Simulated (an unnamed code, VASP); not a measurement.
## InSe in VASP and in the unnamed code

Contents of INCAR:

```
SYSTEM = InSe
ALGO = Normal ; EDIFF = 1E-6
EDIFFG = -0.01 ; ENCUT = 600
GGA = PE ; IBRION = 2
ISIF = 3 ; ISMEAR = -1
IVDW = 13 ; LASPH = .TRUE.
LCHARG = .FALSE. ; LREAL = .FALSE.
LWAVE = .FALSE. ; NELM = 60
NSW = 60 ; PREC = Accurate
SIGMA = 0.05
```

The input KPOINTS:

```
k-points
0
G
  8 8 2
  0 0 0
```

POSCAR

```
InSe
1.0
    4.0473293151      0.0000000000      0.0000000000
   -2.0236646576      3.5050900044      0.0000000000
    0.0000000000      0.0000000000     18.0520649100
In Se
4 4
Direct
    0.3333333333      0.6666666667      0.0773904900
    0.3333333333      0.6666666667      0.9226095100
    0.0000000000      0.0000000000      0.4226063200
    0.0000000000      0.0000000000      0.5773936800
    0.3333333333      0.6666666667      0.3529842800
    0.3333333333      0.6666666667      0.6470157200
    0.6666666667      0.3333333333      0.1469999300
    0.6666666667      0.3333333333      0.8530000700
```

Contents of input.yaml:

```yaml
crystal:
  lattice:
    - [4.0473293151, 0.0, 0.0]
    - [-2.0236646576, 3.5050900044, 0.0]
    - [0.0, 0.0, 18.05206491]
  atoms:
    - { symbol: In, position: [0.3333333333, 0.6666666667, 0.07739049] }
    - { symbol: In, position: [0.3333333333, 0.6666666667, 0.92260951] }
    - { symbol: In, position: [0.0, 0.0, 0.42260632] }
    - { symbol: In, position: [0.0, 0.0, 0.57739368] }
    - { symbol: Se, position: [0.3333333333, 0.6666666667, 0.35298428] }
    - { symbol: Se, position: [0.3333333333, 0.6666666667, 0.64701572] }
    - { symbol: Se, position: [0.6666666667, 0.3333333333, 0.14699993] }
    - { symbol: Se, position: [0.6666666667, 0.3333333333, 0.85300007] }
hamiltonian:
  xc: pbe
  pseudopotentials: { kind: paw }
  dispersion: d4
kpoints:
  mp_grid: { grid: [8, 8, 2] }
scf:
  occupations: { method: fermi_dirac, width: 0.05 }
output:
  forces: true
  stress: true
  eigenvalues: true
relax:
  f_tol: 0.01
  max_steps: 40
  cell: { stress_tol: 0.05 }
```

Alike in both runs: task relaxation of cell and atoms; functional PBE; dispersion D4; k mesh 8 × 8 × 2; occupations fermi-dirac, width 0.05 eV; no spin polarisation.

|  | VASP | unnamed code |
| --- | --- | --- |
| version | VASP 6.6.1 | unnamed code |
| potentials or method | VASP PAW PBE potentials, release 64 (In_d, Se) | unnamed-code PAW |
| plane-wave cutoff (eV) | 600 | 420 |
| valence electrons in the cell | 76 | 116 |

```csv
,VASP,unnamed code,unnamed code less VASP
"gap on the k mesh at the Fermi level, each at its own relaxed structure (eV)",0.28,0.29,+0.009
relaxed volume (Å³/atom),29.32,29.21,-0.106
relaxed length of the cell vector where the two differ most in proportion (Å),16.619,16.581,-0.0386
```

VASP's potentials hold 76 valence electrons a cell and the unnamed code's 116, so a difference there can come from the potentials and not from the codes.

Noted on the unnamed code's run: the plane-wave basis is chosen anew once the cell has moved, so the energies of steps on either side of that aren't comparable.

Run times:

- unnamed code: 59 s of wall time on 4 threads of an Arm Neoverse V2, started by `dft run input.yaml --threads 4 --pin off --max-ram 11264MiB --backend cpu --events-out ev --progress --plain --runs-dir out`.

Each run was timed once on a host shared with other jobs, which can slow it. The unnamed code's time covers its whole relaxation, of 7 steps. The unnamed code was a development build. These times show the scale of the cost.
